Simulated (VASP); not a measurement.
Ir: single point with PBE

Crystal: Ir.

```
Ir
1.0
     4.43642    0.00000    0.00000
    -2.21821    3.84205    0.00000
     0.00000    0.00000    2.73781
Ir
3
Direct
  0.00000 0.00000 0.00000
  0.33333 0.66667 0.50000
  0.66667 0.33333 0.50000
```

This isn't the form of Ir at room conditions, which is fcc.

- Program: VASP 6.6.1
- Task: single point
- Functional: PBE
- Potentials or basis: VASP PAW PBE potentials, release 64 (Ir)
- Cutoff: 520 eV
- k mesh: 11 × 11 × 15
- Occupations: fermi-dirac, width 0.05 eV
- Spin: collinear spin
- Starting moments: [1.0, 1.0, 1.0] μB

```json
{
 "Pressure": "-11.2 GPa",
 "Net moment": "0.00 μB per cell",
 "Valence electrons inside the program's atomic spheres": "Ir 8.03, 8.22 (each value once)"
}
```

Stress tensor (GPa, compression positive):
```
-11.36   0.00   0.00
  0.00 -11.36   0.00
  0.00   0.00 -10.83
```

Levels at points of the mesh, in eV from the Fermi level:
Spin up:
| k point | band 12 | band 13 | band 14 | band 15 | band 16 | band 17 |
| --- | --- | --- | --- | --- | --- | --- |
| (0.00, 0.00, 0.00) | -1.84 | -1.79 | -1.79 | 1.04 | 1.04 | 5.68 |
Spin down:
```tsv
k point	band 10	band 11	band 12	band 13	band 14	band 15	band 16	band 17	band 18	band 19
(0.00, 0.00, 0.00)	-2.74	-1.84	-1.84	-1.79	-1.79	1.04	1.04	5.68	6.94	8.03
```

Wall time 2.6 min on 1 thread of AMD EPYC 9R45 96-Core Processor (Zen 5) (shared host), peak memory 0.3 GiB.

Caveat: the cell stands under tension; spin-orbit coupling is left out, which moves the levels of the heavy elements.
